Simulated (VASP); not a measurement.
# La (P6_3/mmc) in VASP: notebook

La is run at these levels: PBE; tasks: single point.

Everything below comes from runs of VASP 6.6.1. Logs are shortened: lines on timing, memory, paths and dates and some standing lists are left out, and cuts for length are marked.

## 1. The cell of the first run

It takes space group P6_3/mmc (No. 194, hexagonal). Conventional cell: a = 3.796 Å, b = 3.796 Å, c = 12.041 Å, α = 90.00°, β = 90.00°, γ = 120.00°. Within 4.9 Å of La (site symmetry -3m) lie 12 La at 3.72 to 3.80 Å. La (site symmetry -6m2) has 12 La at 3.72 to 3.80 Å within 4.9 Å.

## 2. Single point, PBE

The input, INCAR:

```
SYSTEM = La
ALGO = Fast
EDIFF = 1E-6
ENCUT = 520
GGA = PE
ISIF = 2
ISMEAR = 0
LASPH = .TRUE.
LCHARG = .TRUE.
LELF = .TRUE.
LREAL = .FALSE.
LVHAR = .TRUE.
LWAVE = .FALSE.
NBANDS = 30
NELM = 100
PREC = Accurate
SIGMA = 0.1
```

The input, KPOINTS:

```
k-points
0
G
  6 6 2
  0 0 0
```

The input, POSCAR:

```
La
1.0
    3.7963115000      0.0000000000      0.0000000000
   -1.8981557500      3.2877022000      0.0000000000
    0.0000000000      0.0000000000     12.0412575300
La
4
Direct
    0.0000000000      0.0000000000      0.0000000000
    0.0000000000      0.0000000000      0.5000000000
    0.3333333300      0.6666666700      0.2500000000
    0.6666666700      0.3333333300      0.7500000000
```

Potentials or basis: VASP PAW PBE potentials, release 64 (La).

Launch:

```console
> cat potpaw_PBE.64/La/POTCAR > POTCAR
> mpirun -np 1 vasp_std > vasp.out
```

OUTCAR:

```text
SYSTEM = La
   EDIFF = 1E-6
   ENCUT = 520
   GGA = PE
   ISIF = 2
   ISMEAR = 0
   LASPH = .TRUE.
   LREAL = .FALSE.
   NELM = 100
   PREC = Accurate

 ion  position               nearest neighbor table
   1  0.000  0.000  0.000-
   2  0.000  0.000  0.500-
   3  0.333  0.667  0.250-
   4  0.667  0.333  0.750-

  LATTYP: Found a hexagonal cell.
 ALAT       =     3.7963115000
 C/A-ratio  =     3.1718307441

  Lattice vectors:

 A1 = (   3.7963115000,   0.0000000000,   0.0000000000)
 A2 = (  -1.8981557500,   3.2877022000,   0.0000000000)
 A3 = (   0.0000000000,   0.0000000000,  12.0412575300)

Analysis of symmetry for initial positions (statically):
=====================================================================
 Subroutine PRICEL returns:
 Original cell was already a primitive cell.

 Routine SETGRP: Setting up the symmetry group for a
 hexagonal supercell.

 Subroutine GETGRP returns: Found 24 space group operations
 (whereof 12 operations were pure point group operations)
 out of a pool of 24 trial point group operations.

The static configuration has the point symmetry D_3d.
 The point group associated with its full space group is D_6h.

Analysis of symmetry for dynamics (positions and initial velocities):
=====================================================================
 Subroutine PRICEL returns:
 Original cell was already a primitive cell.

 Routine SETGRP: Setting up the symmetry group for a
 hexagonal supercell.

 Subroutine GETGRP returns: Found 24 space group operations
 (whereof 12 operations were pure point group operations)
 out of a pool of 24 trial point group operations.

The dynamic configuration has the point symmetry D_3d.
 The point group associated with its full space group is D_6h.

 Subroutine INISYM returns: Found 24 space group operations
 (whereof 12 operations are pure point group operations),
 and found     1 'primitive' translations

----------------------------------------------------------------------------------------

                                     Primitive cell

  volume of cell :     150.2886

  direct lattice vectors                    reciprocal lattice vectors
     3.796311500  0.000000000  0.000000000     0.263413579  0.152081901  0.000000000
[... 76 lines left out ...]
   LASPH  =      T    aspherical Exc in radial PAW
   ENCUT  =  520.0 eV  38.22 Ry    6.18 a.u.   7.06  7.06 22.39*2*pi/ulx,y,z
   NELM   =    100;   NELMIN=  2; NELMDL= -5     # of ELM steps
   EDIFF  = 0.1E-05   stopping-criterion for ELM
   LREAL  =      F    real-space projection
   EDIFFG = 0.1E-04   stopping-criterion for IOM
   NSW    =      0    number of steps for IOM
   IBRION =     -1    ionic relax: 0-MD 1-quasi-New 2-CG
   NFREE  =      0    steps in history (QN), initial steepest desc. (CG)
   ISIF   =      2    stress and relaxation
   ISYM   =      2    0-nonsym 1-usesym 2-fastsym
   POTIM  = 0.5000    time-step for ionic-motion
   TEBEG  =    0.0;   TEEND  =   0.0 temperature during run
   PSTRESS=    0.0 pullay stress
   NELECT =      44.0000    total number of electrons
   NUPDOWN=      -1.0000    fix difference up-down
   EMIN   =  10.00;   EMAX   =-10.00  energy-range for DOS
   EFERMI =   0.00;   METHOD = LEGACY
   ISMEAR =     0;   SIGMA  =   0.10  broadening in eV -4-tet -1-fermi 0-gaus
   EFERMI_NEDOS =   21; number of points for ismear=-14 and -15
   IALGO  =     68    algorithm
   IMIX   =      4    mixing-type and parameters
     AMIX     =   0.40;   BMIX     =  1.00
     AMIX_MAG =   1.60;   BMIX_MAG =  1.00
  volume/ion in A,a.u.               =      37.57       253.55
  Fermi-wavevector in a.u.,A,eV,Ry     =   1.087052  2.054230 16.077762  1.181682
  Thomas-Fermi vector in A             =   2.223203
   LORBIT       =      0    0 simple, 1 ext, 2 COOP (PROOUT), +10 PAW based schemes
   GGA     = PE    functional components
   LHFCALC =     F    Hartree Fock is set to
   AEXX    =    0.0000 exact exchange contribution
   IVDW    =     0    specifies the selected vdW correction
   LEPSILON=     F    determine dielectric tensor
   LRPA    =     F    only Hartree local field effects (RPA)
 non-spin polarized calculation
 RMM-DIIS sequential band-by-band and
 Gauss-broadening in eV      SIGMA  =   0.10
  energy-cutoff  :      520.00
  volume of cell :      150.29
 maximum number of plane-waves:      4071
   NGX = 15   NGY = 15   NGZ = 45

 number of electron      43.9999997 magnetization

 Free energy of the ion-electron system (eV)
  ---------------------------------------------------
  ext. energy  EPLUGINS =         0.00000000
  ---------------------------------------------------
  free energy    TOTEN  =       -19.58270358 eV

  energy without entropy =      -19.55338467  energy(sigma->0) =      -19.56804412

 E-fermi :   7.7874     XC(G=0):  -9.5139

 val. band max:        7.7216911753   @ k =   0.3333   0.3333   0.0000
 cond. band min:       7.8263833528   @ k =   0.1667   0.1667   0.0000
 fundamental gap:      0.1046921775
 Fermi energy:         7.7874156811

 k-point     1 :       0.0000    0.0000    0.0000
  band No.  band energies     occupation
      1     -25.1365      2.00000
      2     -25.0423      2.00000
      3     -25.0249      2.00000
      4     -24.9273      2.00000
      5      -9.5289      2.00000
      6      -8.8758      2.00000
[... 451 lines left out ...]
     29       9.3089      0.00000
     30       9.3893      0.00000

------------------------ aborting loop because EDIFF is reached ----------------------------------------

  FORCE on cell =-STRESS in cart. coord.  units (eV):
  Direction    XX          YY          ZZ          XY          YZ          ZX
  --------------------------------------------------------------------------------------
  -------------------------------------------------------------------------------------
  Total       -0.2708248     -0.2708248      0.3183448      0.0000000      0.0000000      0.0000000
  in kB       -2.8871731     -2.8871731      3.3937678      0.0000000      0.0000000      0.0000000
  external PRESSURE =      -0.7935261 kB  Pullay stress =       0.0000000 kB

 VOLUME and BASIS-vectors are now :
 -----------------------------------------------------------------------------
  energy-cutoff  :      520.00
  volume of cell :      150.29
      direct lattice vectors                 reciprocal lattice vectors
     3.796311500  0.000000000  0.000000000     0.263413579  0.152081901  0.000000000
    -1.898155750  3.287702200  0.000000000     0.000000000  0.304163802  0.000000000
     0.000000000  0.000000000 12.041257530     0.000000000  0.000000000  0.083047804

 POSITION                                       TOTAL-FORCE (eV/Angst)
 -----------------------------------------------------------------------------------
      0.00000      0.00000      0.00000        -0.000000      0.000000     -0.000000
      0.00000      0.00000      6.02063        -0.000000      0.000000     -0.000000
     -0.00000      2.19180      3.01031         0.000000      0.000000     -0.000000
      1.89816      1.09590      9.03094         0.000000      0.000000      0.000000
 -----------------------------------------------------------------------------------
    total drift:                               -0.000000      0.000000      0.000000

  FREE ENERGIE OF THE ION-ELECTRON SYSTEM (eV)
  ---------------------------------------------------
  free  energy   TOTEN  =       -19.5827035776 eV

  energy  without entropy=      -19.5533846654  energy(sigma->0) =      -19.56804412
```

OSZICAR:

```text
N       E                     dE             d eps       ncg     rms          rms(c)
DAV:   1     0.571758291252E+03    0.57176E+03   -0.14753E+04   840   0.199E+03
DAV:   2     0.114354906447E+03   -0.45740E+03   -0.44758E+03  1208   0.392E+02
DAV:   3    -0.326111313424E+01   -0.11762E+03   -0.11549E+03  1424   0.238E+02
[... 35 lines left out ...]
RMM:  39    -0.195826986753E+02   -0.18488E-05   -0.18802E-05  1068   0.245E-02    0.765E-03
RMM:  40    -0.195827002049E+02   -0.15296E-05   -0.15591E-05  1050   0.228E-02    0.775E-03
RMM:  41    -0.195827014625E+02   -0.12576E-05   -0.12286E-05  1045   0.209E-02    0.762E-03
RMM:  42    -0.195827026775E+02   -0.12150E-05   -0.10308E-05  1022   0.198E-02    0.634E-03
RMM:  43    -0.195827035776E+02   -0.90010E-06   -0.86986E-06  1005   0.188E-02
   1 F= -.19582704E+02 E0= -.19568044E+02  d E =-.293189E-01
```

Wall time 9.5 min (1 thread of Intel Xeon 8259CL, shared host); peak memory 0.28 GiB.

What came out:

| Property | Result |
| --- | --- |
| Free energy | -19.5827 eV |
| Pressure | -0.1 GPa |
| Band gap on the k mesh | zero (bands 22 and 23 overlap by 0.99 eV) |

Stress tensor (GPa, compression positive):
```
-0.29  0.00  0.00
 0.00 -0.29  0.00
 0.00  0.00  0.34
```

Caveat: spin-orbit coupling is left out, which moves the levels of the heavy elements.

## 3. Single point, PBE

This run uses another cell than the first one, of 37.10 Å³/atom.

The input, INCAR:

```
PREC     = Accurate       # precision mode
ENCUT    = 520            # plane-wave cutoff, eV
EDIFF    = 1E-6           # SCF threshold, eV
ISMEAR   = 0              # smearing method
SIGMA    = 0.1            # smearing width, eV
LREAL    = False          # projectors in reciprocal space
LASPH    = True           # aspherical terms in the spheres
NELM     = 60             # most SCF steps
ALGO     = Fast           # electronic algorithm
ISIF     = 2              # what is computed and relaxed
LWAVE    = False          # write WAVECAR
LCHARG   = True           # write CHGCAR
GGA      = PE             # functional
LELF     = True           # ELF
LVHAR    = True         
NBANDS   = 30             # bands
```

The input, KPOINTS:

```
regular mesh
0
Gamma
  12 12 4
```

The input, POSCAR:

```
La
1.0
    3.7622014732      0.0000000000      0.0000000000
   -1.8811007366      3.2581620500      0.0000000000
    0.0000000000      0.0000000000     12.1064650377
La
4
Direct
    0.0000000000      0.0000000000      0.0000000000
    0.0000000000      0.0000000000      0.5000000000
    0.3333333333      0.6666666667      0.2500000000
    0.6666666667      0.3333333333      0.7500000000
```

Potentials or basis: VASP PAW PBE potentials, release 64 (La).

Launch:

```console
> cat potpaw_PBE.64/La/POTCAR > POTCAR
> mpirun -np 1 vasp_std > vasp.out
```

It took 39 min on 1 thread of Intel Xeon 8259CL, shared host; peak memory 0.4 GiB.

The run converged. Its results:

```
Free energy            : -19.5594 eV
Pressure               : 0.1 GPa
Band gap on the k mesh : zero (bands 22 and 23 overlap by 1.10 eV)
```

Levels at points of the mesh, in eV from the Fermi level:
| k point | band 18 | band 19 | band 20 | band 21 | band 22 | band 23 | band 24 | band 25 | band 26 | band 27 |
| --- | --- | --- | --- | --- | --- | --- | --- | --- | --- | --- |
| (0.00, 0.00, 0.00) | -1.88 | -1.88 | -1.76 | 0.49 | 0.61 | 1.26 | 1.27 | 1.29 | 1.33 | 1.35 |
| (0.50, 0.00, 0.00) | -1.83 | -1.55 | -1.08 | -0.67 | -0.30 | -0.22 | 0.42 | 0.93 | 1.18 | 1.49 |
| (0.00, 0.00, 0.50) | -2.74 | -1.69 | -1.69 | 0.78 | 0.78 | 1.22 | 1.23 | 1.30 | 1.33 | 1.47 |
| (0.50, 0.00, 0.50) | -1.65 | -1.40 | -1.40 | -1.08 | -1.08 | 0.63 | 0.63 | 1.25 | 1.25 | 1.41 |

Caveat: spin-orbit coupling is left out, which moves the levels of the heavy elements.

## 4. Single point, PBE

This run uses another cell than the first one, of 37.46 Å³/atom.

Edit INCAR of step 3 so:

```diff
@@ -3,7 +3,7 @@
 EDIFF    = 1E-6           # SCF threshold, eV
-ISMEAR   = 0              # smearing method
-SIGMA    = 0.1            # smearing width, eV
+ISMEAR   = -1             # smearing method
+SIGMA    = 0.15           # smearing width, eV
 LREAL    = False          # projectors in reciprocal space
 LASPH    = True           # aspherical terms in the spheres
-NELM     = 60             # most SCF steps
+NELM     = 100            # most SCF steps
 ALGO     = Fast           # electronic algorithm
```

The input, KPOINTS:

```
Automatic mesh
0
Gamma
  12 12 4
```

The input, POSCAR:

```
La
1.0
    3.7735298964      0.0000000000      0.0000000000
   -1.8867649482      3.2679727522      0.0000000000
    0.0000000000      0.0000000000     12.1518317850
La
4
Direct
    0.0000000000      0.0000000000      0.0000000000
    0.0000000000      0.0000000000      0.5000000000
    0.3333333333      0.6666666667      0.2500000000
    0.6666666667      0.3333333333      0.7500000000
```

Launch:

```console
> cat potpaw_PBE.64/La/POTCAR > POTCAR
> mpirun -np 1 vasp_std > vasp.out
```

Wall time 40 min (1 thread of Intel Xeon 8259CL, shared host); peak memory 0.4 GiB.

The run converged. Its results:

- Free energy: -19.7884 eV
- Pressure: 0.1 GPa
- Band gap on the k mesh: zero (bands 22 and 23 overlap by 1.09 eV)

Levels at points of the mesh, in eV from the Fermi level:
| k point | band 19 | band 20 | band 21 | band 22 | band 23 | band 24 | band 25 | band 26 |
| --- | --- | --- | --- | --- | --- | --- | --- | --- |
| (0.00, 0.00, 0.00) | -1.87 | -1.73 | 0.51 | 0.63 | 1.26 | 1.29 | 1.30 | 1.33 |
| (0.50, 0.00, 0.00) | -1.51 | -1.05 | -0.64 | -0.28 | -0.19 | 0.44 | 0.94 | 1.20 |
| (0.00, 0.00, 0.50) | -1.66 | -1.66 | 0.81 | 0.81 | 1.24 | 1.24 | 1.33 | 1.33 |
| (0.50, 0.00, 0.50) | -1.37 | -1.37 | -1.04 | -1.04 | 0.66 | 0.66 | 1.27 | 1.27 |

Caveat: spin-orbit coupling is left out, which moves the levels of the heavy elements.

## 5. The runs side by side

```csv
cell,k mesh,smearing,gap on the mesh (eV),pressure (GPa)
"a = 3.796, b = 3.796, c = 12.041 Å, angles 90.0, 90.0, 120.0°, 4 atoms",6 × 6 × 2,gaussian 0.1 eV,none,-0.1
"a = 3.762, b = 3.762, c = 12.106 Å, angles 90.0, 90.0, 120.0°, 4 atoms",12 × 12 × 4,gaussian 0.1 eV,none,0.1
"a = 3.774, b = 3.774, c = 12.152 Å, angles 90.0, 90.0, 120.0°, 4 atoms",12 × 12 × 4,fermi-dirac 0.15 eV,none,0.1
```

Alike in all rows: task single point; level PBE; potentials or basis VASP PAW PBE potentials, release 64 (La); no spin polarisation; cutoff (eV) 520.

Caveats: spin-orbit coupling is left out, which moves the levels of the heavy elements.

Absolute energies hang on the potentials; compare differences alone.

The gap in the log of VASP goes by the Fermi energy; the results here count the filled bands.